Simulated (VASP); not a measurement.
# TiRuN2 (P3m1) in VASP: single point with PBE

Aim: the single point of TiRuN2 with PBE.

All numbers are computed with VASP 6.6.1; they aren't measurements. Logs are shortened: lines on timing, memory, paths and dates and some standing lists are left out, and cuts for length are marked.

## Step 1: The cell of the first run

Symmetry: P3m1, No. 156, trigonal system. The conventional cell has a = 3.068 Å, b = 3.068 Å, c = 5.278 Å, α = 90.00°, β = 90.00°, γ = 120.00°. Within 2.6 Å of Ti (site symmetry 3m) lie 6 N at 2.00 to 2.24 Å. Ru (site symmetry 3m) has 4 N at 2.02 to 2.03 Å within 2.7 Å. Within 2.6 Å of N (site symmetry 3m) lie 3 Ti at 2.00 Å and 1 Ru at 2.03 Å. N (site symmetry 3m) has 3 Ru at 2.02 Å and 3 Ti at 2.24 Å within 2.7 Å.

The cell was generated, and may not be a known phase.

## Step 2: Single point, PBE, collinear spin, ferromagnetic start

File INCAR:

```
  ALGO = Normal
  EDIFF = 1E-6
  ENCUT = 600
  GGA = PE
  GGA_COMPAT = F
  ISIF = 2
  ISMEAR = 0
  ISPIN = 2
  LASPH = T
  LCHARG = F
  LMAXMIX = 4
  LORBIT = 11
  LREAL = F
  LWAVE = F
  MAGMOM = 1 1 0 0
  NBANDS = 30
  NELM = 200
  PREC = Accurate
  SIGMA = 0.15
```

File KPOINTS:

```
k-points
0
Gamma
  5 5 3
```

File POSCAR:

```
TiRuN2
1.0
    3.0683371847      0.0000000027      0.0000000000
   -1.5341685947      2.6572579479      0.0000000000
    0.0000000000      0.0000000000      5.2784971835
Ti Ru N
1 1 2
Direct
    0.0000000000      0.0000000000      0.9610930417
    0.3333333333      0.6666666667      0.4034923268
    0.3333333333      0.6666666667      0.7872563521
    0.6666666667      0.3333333333      0.2201582694
```

Potentials or basis: VASP PAW PBE potentials, release 64 (Ti_sv, Ru_pv, N).

Command:

```sh
$ cat potpaw_PBE.64/Ti_sv/POTCAR potpaw_PBE.64/Ru_pv/POTCAR potpaw_PBE.64/N/POTCAR > POTCAR
$ mpirun -np 1 vasp_std > vasp.out
```

OUTCAR:

```text
EDIFF = 1E-6
   ENCUT = 600
   GGA = PE
   ISIF = 2
   ISMEAR = 0
   ISPIN = 2
   LASPH = T
   LORBIT = 11
   LREAL = F
   NELM = 200
   PREC = Accurate

 ion  position               nearest neighbor table
   1  0.000  0.000  0.961-   3 2.00   3 2.00   3 2.00   4 2.24   4 2.24   4 2.24   2 2.93   2 2.93
                             2 2.93
   2  0.333  0.667  0.403-   4 2.02   4 2.02   4 2.02   3 2.03   1 2.93   1 2.93   1 2.93
   3  0.333  0.667  0.787-   1 2.00   1 2.00   1 2.00   2 2.03
   4  0.667  0.333  0.220-   2 2.02   2 2.02   2 2.02   1 2.24   1 2.24   1 2.24

  LATTYP: Found a hexagonal cell.
 ALAT       =     3.0683371847
 C/A-ratio  =     1.7203119689

  Lattice vectors:

 A1 = (   3.0683371847,   0.0000000027,   0.0000000000)
 A2 = (  -1.5341685947,   2.6572579479,   0.0000000000)
 A3 = (   0.0000000000,   0.0000000000,   5.2784971835)

Analysis of symmetry for initial positions (statically):
=====================================================================
 Subroutine PRICEL returns:
 Original cell was already a primitive cell.

 Routine SETGRP: Setting up the symmetry group for a
 hexagonal supercell.

 Subroutine GETGRP returns: Found  6 space group operations
 (whereof  6 operations were pure point group operations)
 out of a pool of 24 trial point group operations.

The static configuration has the point symmetry C_3v.

Analysis of symmetry for dynamics (positions and initial velocities):
=====================================================================
 Subroutine PRICEL returns:
 Original cell was already a primitive cell.

 Routine SETGRP: Setting up the symmetry group for a
 hexagonal supercell.

 Subroutine GETGRP returns: Found  6 space group operations
 (whereof  6 operations were pure point group operations)
 out of a pool of 24 trial point group operations.

The dynamic configuration has the point symmetry C_3v.

Analysis of structural, dynamic, and magnetic symmetry:
=====================================================================
 Subroutine PRICEL returns:
 Original cell was already a primitive cell.

 Routine SETGRP: Setting up the symmetry group for a
 hexagonal supercell.

 Subroutine GETGRP returns: Found  6 space group operations
 (whereof  6 operations were pure point group operations)
 out of a pool of 24 trial point group operations.

The overall configuration has the point symmetry C_3v.

 Subroutine INISYM returns: Found  6 space group operations
 (whereof  6 operations are pure point group operations),
 and found     1 'primitive' translations

----------------------------------------------------------------------------------------

                                     Primitive cell

  volume of cell :      43.0375

  direct lattice vectors                    reciprocal lattice vectors
     3.068337185  0.000000003  0.000000000     0.325909422  0.188163893  0.000000000
    -1.534168595  2.657257948  0.000000000    -0.000000000  0.376327786  0.000000000
     0.000000000  0.000000000  5.278497183     0.000000000  0.000000000  0.189447861

  length of vectors
     3.068337185  3.068337185  5.278497183     0.376327786  0.376327786  0.189447861

  position of ions in fractional coordinates (direct lattice)
     0.000000000  0.000000000  0.961093042
     0.333333333  0.666666667  0.403492327
     0.333333333  0.666666667  0.787256352
     0.666666667  0.333333333  0.220158269

  ion indices of the primitive-cell ions
   primitive index   ion index
                 1           1
                 2           2
                 3           3
                 4           4

----------------------------------------------------------------------------------------

 KPOINTS: k-points

Automatic generation of k-mesh.
 Grid dimensions read from file:
 generate k-points for:    5    5    3

 Generating k-lattice:

  Cartesian coordinates                     Fractional coordinates (reciprocal lattice)
     0.065181884  0.037632779  0.000000000     0.200000000  0.000000000  0.000000000
    -0.000000000  0.075265557  0.000000000     0.000000000  0.200000000  0.000000000
     0.000000000  0.000000000  0.063149287     0.000000000  0.000000000  0.333333333

  Length of vectors
     0.075265557  0.075265557  0.063149287

  Shift w.r.t. Gamma in fractional coordinates (k-lattice)
     0.000000000  0.000000000  0.000000000

 Subroutine IBZKPT returns following result:
 ===========================================

 Found     12 irreducible k-points:

 Following reciprocal coordinates:
            Coordinates               Weight
  0.000000  0.000000  0.000000      1.000000
  0.200000  0.000000  0.000000      6.000000
  0.400000  0.000000  0.000000      6.000000
  0.200000  0.200000  0.000000      6.000000
  0.400000  0.200000  0.000000      6.000000
  0.000000  0.000000  0.333333      2.000000
  0.200000  0.000000  0.333333      6.000000
 -0.000000  0.200000  0.333333      6.000000
  0.400000  0.000000  0.333333      6.000000
 -0.000000  0.400000  0.333333      6.000000
  0.200000  0.200000  0.333333     12.000000
  0.400000  0.200000  0.333333     12.000000
   k-points           NKPTS =     12   k-points in BZ     NKDIM =     12   number of bands    NBANDS=     30
   number of dos      NEDOS =    301   number of ions     NIONS =      4
   total plane-waves  NPLWV =  32928
   dimension x,y,z NGX =    28 NGY =   28 NGZ =   42
   dimension x,y,z NGXF=    56 NGYF=   56 NGZF=   84
   ions per type =               1   1   2
   NGX,Y,Z   is equivalent  to a cutoff of  15.17, 15.17, 13.23 a.u.
   NGXF,Y,Z  is equivalent  to a cutoff of  30.34, 30.34, 26.46 a.u.
 SYSTEM =  unknown system
   PREC   = accura    normal or accurate (medium, high low for compatibility)
   ISTART =      0    job   : 0-new  1-cont  2-samecut
   ICHARG =      2    charge: 1-file 2-atom 10-const
   ISPIN  =      2    spin polarized calculation?
   LNONCOLLINEAR =      F non collinear calculations
   LSORBIT =      F    spin-orbit coupling
   LASPH  =      T    aspherical Exc in radial PAW
   ENCUT  =  600.0 eV  44.10 Ry    6.64 a.u.   6.13  6.13 10.54*2*pi/ulx,y,z
   NELM   =    200;   NELMIN=  2; NELMDL= -5     # of ELM steps
   EDIFF  = 0.1E-05   stopping-criterion for ELM
   LREAL  =      F    real-space projection
   EDIFFG = 0.1E-04   stopping-criterion for IOM
   NSW    =      0    number of steps for IOM
   IBRION =     -1    ionic relax: 0-MD 1-quasi-New 2-CG
   NFREE  =      0    steps in history (QN), initial steepest desc. (CG)
   ISIF   =      2    stress and relaxation
   ISYM   =      2    0-nonsym 1-usesym 2-fastsym
   POTIM  = 0.5000    time-step for ionic-motion
   TEBEG  =    0.0;   TEEND  =   0.0 temperature during run
   PSTRESS=    0.0 pullay stress
   NELECT =      36.0000    total number of electrons
   NUPDOWN=      -1.0000    fix difference up-down
   EMIN   =  10.00;   EMAX   =-10.00  energy-range for DOS
   EFERMI =   0.00;   METHOD = LEGACY
   ISMEAR =     0;   SIGMA  =   0.15  broadening in eV -4-tet -1-fermi 0-gaus
   EFERMI_NEDOS =   21; number of points for ismear=-14 and -15
   IALGO  =     38    algorithm
   IMIX   =      4    mixing-type and parameters
     AMIX     =   0.40;   BMIX     =  1.00
     AMIX_MAG =   1.60;   BMIX_MAG =  1.00
  volume/ion in A,a.u.               =      10.76        72.61
  Fermi-wavevector in a.u.,A,eV,Ry     =   1.542505  2.914912 32.372645  2.379322
  Thomas-Fermi vector in A             =   2.648300
   LORBIT       =     11    0 simple, 1 ext, 2 COOP (PROOUT), +10 PAW based schemes
   GGA     = PE    functional components
   LHFCALC =     F    Hartree Fock is set to
   AEXX    =    0.0000 exact exchange contribution
   IVDW    =     0    specifies the selected vdW correction
   LEPSILON=     F    determine dielectric tensor
   LRPA    =     F    only Hartree local field effects (RPA)
 spin polarized calculation
 Gauss-broadening in eV      SIGMA  =   0.15
  energy-cutoff  :      600.00
  volume of cell :       43.04
 maximum number of plane-waves:      1446
 NGX is ok and might be reduce to    28
   NGX = 13   NGY = 13   NGZ = 21

 number of electron      35.9999998 magnetization      -0.0001110

 number of electron      35.9999998 magnetization       0.0001340

 Free energy of the ion-electron system (eV)
  ---------------------------------------------------
  ext. energy  EPLUGINS =         0.00000000
  ---------------------------------------------------
  free energy    TOTEN  =       -36.12978660 eV

  energy without entropy =      -36.11470101  energy(sigma->0) =      -36.12224380

 E-fermi :  10.2626     XC(G=0): -12.6661

 val. band max:       10.1352665630   @ k =   0.4000   0.2000   0.3333
 cond. band min:      10.3054110144   @ k =   0.4000   0.2000   0.0000
 fundamental gap:      0.1701444514
 Fermi energy:        10.2625958476

 spin component 1

 k-point     1 :       0.0000    0.0000    0.0000
  band No.  band energies     occupation
      1     -47.7746      1.00000
      2     -33.5557      1.00000
      3     -33.2819      1.00000
      4     -33.2819      1.00000
      5     -24.1095      1.00000
      6     -23.8473      1.00000
[... 385 lines left out ...]
     29      21.3726      0.00000
     30      22.2036      0.00000
 Fermi energy:        10.2625958476

 spin component 2

 k-point     1 :       0.0000    0.0000    0.0000
  band No.  band energies     occupation
      1     -47.7746      1.00000
      2     -33.5556      1.00000
      3     -33.2818      1.00000
      4     -33.2818      1.00000
      5     -24.1095      1.00000
      6     -23.8474      1.00000
[... 385 lines left out ...]
     29      21.3727      0.00000
     30      22.2036      0.00000

------------------------ aborting loop because EDIFF is reached ----------------------------------------

  FORCE on cell =-STRESS in cart. coord.  units (eV):
  Direction    XX          YY          ZZ          XY          YZ          ZX
  --------------------------------------------------------------------------------------
  -------------------------------------------------------------------------------------
  Total       -0.0061919     -0.0061919      0.2036589      0.0000000     -0.0000000      0.0000000
  in kB       -0.2305088     -0.2305088      7.5817051      0.0000000     -0.0000000      0.0000000
  external PRESSURE =       2.3735625 kB  Pullay stress =       0.0000000 kB

 VOLUME and BASIS-vectors are now :
 -----------------------------------------------------------------------------
  energy-cutoff  :      600.00
  volume of cell :       43.04
      direct lattice vectors                 reciprocal lattice vectors
     3.068337185  0.000000003  0.000000000     0.325909422  0.188163893  0.000000000
    -1.534168595  2.657257948  0.000000000    -0.000000000  0.376327786  0.000000000
     0.000000000  0.000000000  5.278497183     0.000000000  0.000000000  0.189447861

 POSITION                                       TOTAL-FORCE (eV/Angst)
 -----------------------------------------------------------------------------------
      0.00000      0.00000      5.07313        -0.000000      0.000000      0.023333
     -0.00000      1.77151      2.12983        -0.000000      0.000000      0.027244
     -0.00000      1.77151      4.15553        -0.000000      0.000000     -0.038274
      1.53417      0.88575      1.16210         0.000000     -0.000000     -0.012303
 -----------------------------------------------------------------------------------
    total drift:                                0.000000     -0.000000      0.000311

  FREE ENERGIE OF THE ION-ELECTRON SYSTEM (eV)
  ---------------------------------------------------
  free  energy   TOTEN  =       -36.1297865969 eV

  energy  without entropy=      -36.1147010079  energy(sigma->0) =      -36.12224380

 total charge

# of ion       s       p       d       tot
------------------------------------------
    1        2.196   6.222   1.934  10.352
    2        0.324   6.298   6.055  12.677
    3        1.261   2.474   0.000   3.736
    4        1.246   2.427   0.000   3.673
--------------------------------------------------
tot          5.027  17.422   7.990  30.438

 magnetization (x)

# of ion       s       p       d       tot
------------------------------------------
    1        0.000  -0.000  -0.000  -0.000
    2        0.000   0.000   0.000   0.000
    3       -0.000   0.000   0.000   0.000
    4       -0.000  -0.000   0.000  -0.000
--------------------------------------------------
tot          0.000  -0.000   0.000   0.000
```

Run time: 86 s. Hardware: 1 thread of Intel Xeon (Emerald Rapids), shared host; peak memory 0.22 GiB.

Results:

```yaml
Free_energy: -36.1298 eV
Pressure: 0.2 GPa
Largest_force: 0.038 eV/Å
Band_gap_on_the_k_mesh: zero (filled and empty bands overlap)
Net_moment: 0.00 μB per cell
Valence_electrons_inside_the_program's_atomic_spheres: Ti 10.35; Ru 12.68; N 3.74, 3.67
```

Forces in eV/Å, atoms in the order of the input:
```
Ti   0.000  0.000  0.023
Ru   0.000  0.000  0.027
N    0.000  0.000 -0.038
N    0.000  0.000 -0.012
```

Caveat: the k points lie up to 0.47 Å⁻¹ apart; an empty level that is flat over the whole mesh can mark a ghost state of the potentials, or a narrow d or f band.

The gap in the log of VASP goes by the Fermi energy; the results here count the filled bands.